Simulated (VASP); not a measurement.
# Zr (Im-3m) in VASP: a series of runs

The runs below take Zr through single point, with PBE.

Program: VASP 6.6.1. These are calculated values, not measurements. Logs are shortened: lines on timing, memory, paths and dates and some standing lists are left out, and cuts for length are marked.

## 1. The cell of the first run

Symmetry: Im-3m, No. 229, cubic system. Conventional cell: a = 3.620 Å, b = 3.620 Å, c = 3.620 Å, α = 90.00°, β = 90.00°, γ = 90.00°. Zr (site symmetry m-3m) has 14 Zr at 3.14 to 3.62 Å within 4.1 Å.

This isn't the form of Zr at room conditions, which is hcp.

## 2. Single point, PBE

INCAR

```
PREC     = Accurate       # precision mode
ENCUT    = 500            # plane-wave cutoff, eV
EDIFF    = 1E-6           # SCF threshold, eV
ISMEAR   = 0              # smearing method
SIGMA    = 0.1            # smearing width, eV
LREAL    = F              # projectors in reciprocal space
LASPH    = T              # aspherical terms in the spheres
NELM     = 120            # most SCF steps
ALGO     = Normal         # electronic algorithm
ISIF     = 2              # what is computed and relaxed
LWAVE    = F              # write WAVECAR
LCHARG   = T              # write CHGCAR
GGA      = PE             # functional
LELF     = T              # ELF
LVHAR    = T            
NBANDS   = 12             # bands
GGA_COMPAT= F
```

KPOINTS

```
regular mesh
0
Gamma
  14 14 14
```

POSCAR

```
Zr
1.0
   -1.8100000000      1.8100000000      1.8100000000
    1.8100000000     -1.8100000000      1.8100000000
    1.8100000000      1.8100000000     -1.8100000000
Zr
1
Direct
   -0.0203701657      0.0028370166      0.0140745856
```

Potentials or basis: VASP PAW PBE potentials, release 64 (Zr_sv).

Started as:

```
> cat potpaw_PBE.64/Zr_sv/POTCAR > POTCAR
> mpirun -np 1 vasp_std > vasp.out
```

OUTCAR:

```text
PREC = Accurate
   ENCUT = 500
   EDIFF = 1E-6
   ISMEAR = 0
   LREAL = F
   LASPH = T
   NELM = 120
   ISIF = 2
   GGA = PE

 ion  position               nearest neighbor table
   1  0.980  0.003  0.014-

  LATTYP: Found a body centered cubic cell.
 ALAT       =     3.6200000000

  Lattice vectors:

 A1 = (  -1.8100000000,   1.8100000000,   1.8100000000)
 A2 = (   1.8100000000,  -1.8100000000,   1.8100000000)
 A3 = (   1.8100000000,   1.8100000000,  -1.8100000000)

Analysis of symmetry for initial positions (statically):
=====================================================================
 Subroutine PRICEL returns:
 Original cell was already a primitive cell.

 Routine SETGRP: Setting up the symmetry group for a
 body centered cubic supercell.

 Subroutine GETGRP returns: Found 48 space group operations
 (whereof  1 operations were pure point group operations)
 out of a pool of 48 trial point group operations.

The static configuration has the point symmetry C_1 .
 The point group associated with its full space group is O_h .

Analysis of symmetry for dynamics (positions and initial velocities):
=====================================================================
 Subroutine PRICEL returns:
 Original cell was already a primitive cell.

 Routine SETGRP: Setting up the symmetry group for a
 body centered cubic supercell.

 Subroutine GETGRP returns: Found 48 space group operations
 (whereof  1 operations were pure point group operations)
 out of a pool of 48 trial point group operations.

The dynamic configuration has the point symmetry C_1 .
 The point group associated with its full space group is O_h .

 Subroutine INISYM returns: Found 48 space group operations
 (whereof  1 operations are pure point group operations),
 and found     1 'primitive' translations

----------------------------------------------------------------------------------------

                                     Primitive cell

  volume of cell :      23.7190

  direct lattice vectors                    reciprocal lattice vectors
    -1.810000000  1.810000000  1.810000000     0.000000000  0.276243094  0.276243094
     1.810000000 -1.810000000  1.810000000     0.276243094  0.000000000  0.276243094
     1.810000000  1.810000000 -1.810000000     0.276243094  0.276243094  0.000000000

  length of vectors
     3.135011962  3.135011962  3.135011962     0.390666730  0.390666730  0.390666730

  position of ions in fractional coordinates (direct lattice)
     0.979629834  0.002837017  0.014074586

  ion indices of the primitive-cell ions
   primitive index   ion index
                 1           1

----------------------------------------------------------------------------------------

 KPOINTS: regular mesh

Automatic generation of k-mesh.
 Grid dimensions read from file:
 generate k-points for:   14   14   14

 Generating k-lattice:

  Cartesian coordinates                     Fractional coordinates (reciprocal lattice)
     0.000000000  0.019731650  0.019731650     0.071428571  0.000000000  0.000000000
     0.019731650  0.000000000  0.019731650     0.000000000  0.071428571  0.000000000
     0.019731650  0.019731650  0.000000000     0.000000000  0.000000000  0.071428571

  Length of vectors
     0.027904766  0.027904766  0.027904766

  Shift w.r.t. Gamma in fractional coordinates (k-lattice)
     0.000000000  0.000000000  0.000000000

 Subroutine IBZKPT returns following result:
 ===========================================

 Found    104 irreducible k-points:

 Following reciprocal coordinates:
            Coordinates               Weight
  0.000000  0.000000  0.000000      1.000000
  0.071429  0.000000  0.000000     12.000000
  0.142857  0.000000  0.000000     12.000000
  0.214286  0.000000  0.000000     12.000000
  0.285714  0.000000  0.000000     12.000000
  0.357143  0.000000  0.000000     12.000000
[... 16 lines left out ...]
  0.285714  0.285714  0.000000     24.000000
  0.357143  0.285714  0.000000     24.000000
 [... further k-points ...]
   k-points           NKPTS =    104   k-points in BZ     NKDIM =    104   number of bands    NBANDS=     12
   number of dos      NEDOS =    301   number of ions     NIONS =      1
   total plane-waves  NPLWV =  13824
   dimension x,y,z NGX =    24 NGY =   24 NGZ =   24
   dimension x,y,z NGXF=    48 NGYF=   48 NGZF=   48
   ions per type =               1
   NGX,Y,Z   is equivalent  to a cutoff of  12.73, 12.73, 12.73 a.u.
   NGXF,Y,Z  is equivalent  to a cutoff of  25.45, 25.45, 25.45 a.u.
 SYSTEM =  unknown system
   PREC   = accura    normal or accurate (medium, high low for compatibility)
   ISTART =      0    job   : 0-new  1-cont  2-samecut
   ICHARG =      2    charge: 1-file 2-atom 10-const
   ISPIN  =      1    spin polarized calculation?
   LNONCOLLINEAR =      F non collinear calculations
   LSORBIT =      F    spin-orbit coupling
   LASPH  =      T    aspherical Exc in radial PAW
   ENCUT  =  500.0 eV  36.75 Ry    6.06 a.u.   5.72  5.72  5.72*2*pi/ulx,y,z
   NELM   =    120;   NELMIN=  2; NELMDL= -5     # of ELM steps
   EDIFF  = 0.1E-05   stopping-criterion for ELM
   LREAL  =      F    real-space projection
   EDIFFG = 0.1E-04   stopping-criterion for IOM
   NSW    =      0    number of steps for IOM
   IBRION =     -1    ionic relax: 0-MD 1-quasi-New 2-CG
   NFREE  =      0    steps in history (QN), initial steepest desc. (CG)
   ISIF   =      2    stress and relaxation
   ISYM   =      2    0-nonsym 1-usesym 2-fastsym
   POTIM  = 0.5000    time-step for ionic-motion
   TEBEG  =    0.0;   TEEND  =   0.0 temperature during run
   PSTRESS=    0.0 pullay stress
   NELECT =      12.0000    total number of electrons
   NUPDOWN=      -1.0000    fix difference up-down
   EMIN   =  10.00;   EMAX   =-10.00  energy-range for DOS
   EFERMI =   0.00;   METHOD = LEGACY
   ISMEAR =     0;   SIGMA  =   0.10  broadening in eV -4-tet -1-fermi 0-gaus
   EFERMI_NEDOS =   21; number of points for ismear=-14 and -15
   IALGO  =     38    algorithm
   IMIX   =      4    mixing-type and parameters
     AMIX     =   0.40;   BMIX     =  1.00
     AMIX_MAG =   1.60;   BMIX_MAG =  1.00
  volume/ion in A,a.u.               =      23.72       160.06
  Fermi-wavevector in a.u.,A,eV,Ry     =   1.304478  2.465105 23.152520  1.701662
  Thomas-Fermi vector in A             =   2.435411
   LORBIT       =      0    0 simple, 1 ext, 2 COOP (PROOUT), +10 PAW based schemes
   GGA     = PE    functional components
   LHFCALC =     F    Hartree Fock is set to
   AEXX    =    0.0000 exact exchange contribution
   IVDW    =     0    specifies the selected vdW correction
   LEPSILON=     F    determine dielectric tensor
   LRPA    =     F    only Hartree local field effects (RPA)
 non-spin polarized calculation
 Gauss-broadening in eV      SIGMA  =   0.10
  energy-cutoff  :      500.00
  volume of cell :       23.72
 maximum number of plane-waves:       616
   NGX = 11   NGY = 11   NGZ = 11

 number of electron      12.0000000 magnetization

 Free energy of the ion-electron system (eV)
  ---------------------------------------------------
  ext. energy  EPLUGINS =         0.00000000
  ---------------------------------------------------
  free energy    TOTEN  =        -8.43232685 eV

  energy without entropy =       -8.42389855  energy(sigma->0) =       -8.42811270

 E-fermi :   8.5206     XC(G=0): -10.9926

 val. band max:        8.5120504621   @ k =   0.2143   0.0714   0.0714
 cond. band min:       8.5287119962   @ k =  -0.4286  -0.4286   0.1429
 fundamental gap:      0.0166615341
 Fermi energy:         8.5206217903

 k-point     1 :       0.0000    0.0000    0.0000
  band No.  band energies     occupation
      1     -40.0262      2.00000
      2     -17.5646      2.00000
      3     -17.5646      2.00000
      4     -17.5646      2.00000
      5       3.1709      2.00000
      6       9.6207      0.00000
      7       9.6207      0.00000
      8       9.6207      0.00000
      9      12.0405      0.00000
     10      12.0405      0.00000
     11      20.8340      0.00000
     12      20.8340      0.00000

 k-point     2 :       0.0714    0.0000    0.0000
  band No.  band energies     occupation
      1     -40.0194      2.00000
      2     -17.6127      2.00000
      3     -17.5794      2.00000
      4     -17.5650      2.00000
      5       3.3409      2.00000
      6       9.5081      0.00000
      7       9.5827      0.00000
      8       9.7844      0.00000
      9      11.8696      0.00000
     10      12.0397      0.00000
     11      20.9793      0.00000
     12      21.1405      0.00000

 k-point     3 :       0.1429    0.0000    0.0000
  band No.  band energies     occupation
      1     -40.0002      2.00000
      2     -17.7453      2.00000
      3     -17.6204      2.00000
      4     -17.5658      2.00000
      5       3.8216      2.00000
      6       9.2135      0.00000
      7       9.4108      0.00000
      8      10.2669      0.00000
      9      11.5909      0.00000
     10      12.0525      0.00000
     11      21.2667      0.00000
     12      22.0118      0.00000

 k-point     4 :       0.2143    0.0000    0.0000
  band No.  band energies     occupation
      1     -39.9723      2.00000
      2     -17.9324      2.00000
      3     -17.6791      2.00000
      4     -17.5671      2.00000
      5       4.5165      2.00000
      6       8.8313      0.00001
      7       9.0853      0.00000
      8      11.0396      0.00000
      9      11.5377      0.00000
     10      12.1109      0.00000
     11      21.1860      0.00000
     12      22.3926      0.00000

 k-point     5 :       0.2857    0.0000    0.0000
  band No.  band energies     occupation
      1     -39.9412      2.00000
      2     -18.1339      2.00000
      3     -17.7434      2.00000
      4     -17.5686      2.00000
      5       5.2257      2.00000
      6       8.4534      1.65832
      7       8.8661      0.00000
      8      11.7095      0.00000
      9      12.0474      0.00000
     10      12.2372      0.00000
     11      20.4202      0.00000
     12      21.4317      0.00000
[... 228 lines left out ...]
      1     -39.8864      2.00000
      2     -18.3190      2.00000
      3     -17.9382      2.00000
      4     -17.6563      2.00000
      5       6.6627      2.00000
      6       7.9119      2.00000
      7       8.5871      0.34705
      8      11.7432      0.00000
      9      12.6900      0.00000
     10      15.0939      0.00000
     11      18.3874      0.00000
     12      20.3108      0.00000

 k-point    22 :       0.3571    0.2143    0.0000
  band No.  band energies     occupation
      1     -39.8757      2.00000
      2     -18.3443      2.00000
      3     -17.9972      2.00000
      4     -17.6615      2.00000
      5       6.7285      2.00000
      6       7.9371      2.00000
      7       8.7586      0.00076
      8      11.9089      0.00000
      9      12.7779      0.00000
     10      16.0537      0.00000
     11      17.4522      0.00000
     12      19.5357      0.00000

 k-point    23 :       0.2857    0.2857    0.0000
  band No.  band energies     occupation
      1     -39.8742      2.00000
      2     -18.2943      2.00000
      3     -18.0522      2.00000
      4     -17.6724      2.00000
      5       7.0551      2.00000
      6       7.8605      2.00000
      7       8.4747      1.48414
      8      12.0118      0.00000
      9      12.6315      0.00000
     10      16.3868      0.00000
     11      17.3070      0.00000
     12      19.4244      0.00000

 k-point    24 :       0.3571    0.2857    0.0000
  band No.  band energies     occupation
      1     -39.8698      2.00000
      2     -18.2596      2.00000
      3     -18.1199      2.00000
      4     -17.6771      2.00000
      5       7.1597      2.00000
      6       7.9709      2.00000
      7       8.3436      1.98768
      8      12.1947      0.00000
      9      12.5917      0.00000
     10      16.7914      0.00000
     11      17.2517      0.00000
     12      18.6753      0.00000

 [... further k-points ...]

------------------------ aborting loop because EDIFF is reached ----------------------------------------

  FORCE on cell =-STRESS in cart. coord.  units (eV):
  Direction    XX          YY          ZZ          XY          YZ          ZX
  --------------------------------------------------------------------------------------
  -------------------------------------------------------------------------------------
  Total       -0.4684403     -0.4684403     -0.4684403     -0.0000000     -0.0000000      0.0000000
  in kB      -31.6423799    -31.6423799    -31.6423799     -0.0000000     -0.0000000      0.0000000
  external PRESSURE =     -31.6423799 kB  Pullay stress =       0.0000000 kB

 VOLUME and BASIS-vectors are now :
 -----------------------------------------------------------------------------
  energy-cutoff  :      500.00
  volume of cell :       23.72
      direct lattice vectors                 reciprocal lattice vectors
    -1.810000000  1.810000000  1.810000000     0.000000000  0.276243094  0.276243094
     1.810000000 -1.810000000  1.810000000     0.276243094  0.000000000  0.276243094
     1.810000000  1.810000000 -1.810000000     0.276243094  0.276243094  0.000000000

 POSITION                                       TOTAL-FORCE (eV/Angst)
 -----------------------------------------------------------------------------------
     -1.74252      1.79347      1.75279         0.000000     -0.000000     -0.000000
 -----------------------------------------------------------------------------------
    total drift:                               -0.000000     -0.000001      0.000001

  FREE ENERGIE OF THE ION-ELECTRON SYSTEM (eV)
  ---------------------------------------------------
  free  energy   TOTEN  =        -8.4323268511 eV

  energy  without entropy=       -8.4238985500  energy(sigma->0) =       -8.42811270
```

It took 14 s on 1 thread of Intel Xeon Platinum 8259CL at 2.50GHz (Skylake/Cascade Lake), shared host; peak memory 0.15 GiB.

What came out:

| Item | Value |
| --- | --- |
| Free energy | -8.4323 eV |
| Pressure | -3.2 GPa |
| Band gap on the k mesh | zero (bands 6 and 7 overlap by 1.74 eV) |

Caveat: the cell stands under tension.

## 3. Single point, PBE (strained)

INCAR

```
SYSTEM = Zr
  PREC = Accurate
  ENCUT = 500
  EDIFF = 1E-6
  ISMEAR = 0
  SIGMA = 0.1
  LREAL = .False.
  LASPH = .True.
  NELM = 120
  ALGO = Normal
  ISIF = 2
  LWAVE = .False.
  LCHARG = .True.
  GGA = PE
  LELF = .True.
  LVHAR = .True.
  NBANDS = 12
  GGA_COMPAT = .False.
```

KPOINTS

```
regular mesh
0
Gamma
  16 16 16
  0 0 0
```

POSCAR

```
Zr
1.0
   -1.7869949000      1.7869949000      1.7869949000
    1.7869949000     -1.7869949000      1.7869949000
    1.7869949000      1.7869949000     -1.7869949000
Zr
1
Direct
    0.0000000000      0.0000000000      0.0000000000
```

Potentials or basis: VASP PAW PBE potentials, release 64 (Zr_sv).

Started as:

```
> cat potpaw_PBE.64/Zr_sv/POTCAR > POTCAR
> mpirun -np 1 vasp_std > vasp.out
```

Run time: 18 s. Hardware: 1 thread of Intel Xeon Platinum 8259CL at 2.50GHz (Skylake/Cascade Lake), shared host; peak memory 0.16 GiB.

It converged, with:

- Free energy: -8.4404 eV
- Pressure: 0.1 GPa
- Band gap on the k mesh: zero (bands 6 and 7 overlap by 1.88 eV)

Levels at points of the mesh, in eV from the Fermi level:
| k point | band 4 | band 5 | band 6 | band 7 | band 8 | band 9 |
| --- | --- | --- | --- | --- | --- | --- |
| (0.00, 0.00, 0.00) | -25.93 | -5.40 | 1.14 | 1.14 | 1.14 | 3.66 |
| (0.50, 0.00, 0.00) | -25.94 | -2.83 | -0.69 | 1.68 | 3.66 | 4.34 |
| (0.50, 0.50, 0.50) | -26.64 | -2.61 | -2.61 | 5.76 | 5.76 | 5.76 |

Caveat: the cell differs from its parent crystal (strained).

## 4. Single point, PBE (strained)

INCAR

```
SYSTEM = Zr
PREC = Accurate ; ENCUT = 500
EDIFF = 1E-6 ; ISMEAR = 0
SIGMA = 0.1 ; LREAL = .FALSE.
LASPH = .TRUE. ; NELM = 120
ALGO = Normal ; ISIF = 2
LWAVE = .FALSE. ; LCHARG = .FALSE.
GGA = PE ; NBANDS = 12
GGA_COMPAT = .FALSE.
```

KPOINTS

```
Automatic mesh
0
G
  16 16 16
  0 0 0
```

POSCAR

```
Zr
1.0
   -1.8358106000      1.8358106000      1.8358106000
    1.8358106000     -1.8358106000      1.8358106000
    1.8358106000      1.8358106000     -1.8358106000
Zr
1
Direct
    0.0000000000      0.0000000000      0.0000000000
```

Started as:

```
> cat potpaw_PBE.64/Zr_sv/POTCAR > POTCAR
> mpirun -np 1 vasp_std > vasp.out
```

Run time: 18 s. Hardware: 1 thread of Intel Xeon Platinum 8259CL at 2.50GHz (Skylake/Cascade Lake), shared host; peak memory 0.16 GiB.

Results (log left out):

```
Free energy            : -8.4022 eV
Pressure               : -6.2 GPa
Band gap on the k mesh : zero (bands 6 and 7 overlap by 1.75 eV)
```

Levels at points of the mesh, in eV from the Fermi level:
```
           k point  band 2  band 3  band 4  band 5  band 6  band 7  band 8  band 9  band 10  band 11
(0.00, 0.00, 0.00)  -26.23  -26.23  -26.23   -5.27    1.08    1.08    1.08    3.39     3.39    12.18
(0.50, 0.00, 0.00)  -27.02  -26.48  -26.23   -2.62   -0.57    1.36    3.35    3.97     5.84     9.46
(0.50, 0.50, 0.50)  -26.78  -26.78  -26.78   -2.29   -2.29    5.24    5.24    5.24     6.95     6.95
```

Caveat: the cell differs from its parent crystal (strained); the cell stands under tension.

## 5. The runs side by side

```tsv
cell	k mesh	gap on the mesh (eV)	pressure (GPa)
a = 3.135 Å, angles 109.5°, 1 atom	14 × 14 × 14	none	-3.2
a = 3.095 Å, angles 109.5°, 1 atom	16 × 16 × 16	none	0.1
a = 3.180 Å, angles 109.5°, 1 atom	16 × 16 × 16	none	-6.2
```

Alike in all rows: task single point; level PBE; potentials or basis VASP PAW PBE potentials, release 64 (Zr_sv); no spin polarisation; cutoff (eV) 500; smearing gaussian 0.1 eV.

Caveats: the cell stands under tension (at least some runs).

Total energies depend on the potentials used, so only differences within one code and one set of settings carry meaning.
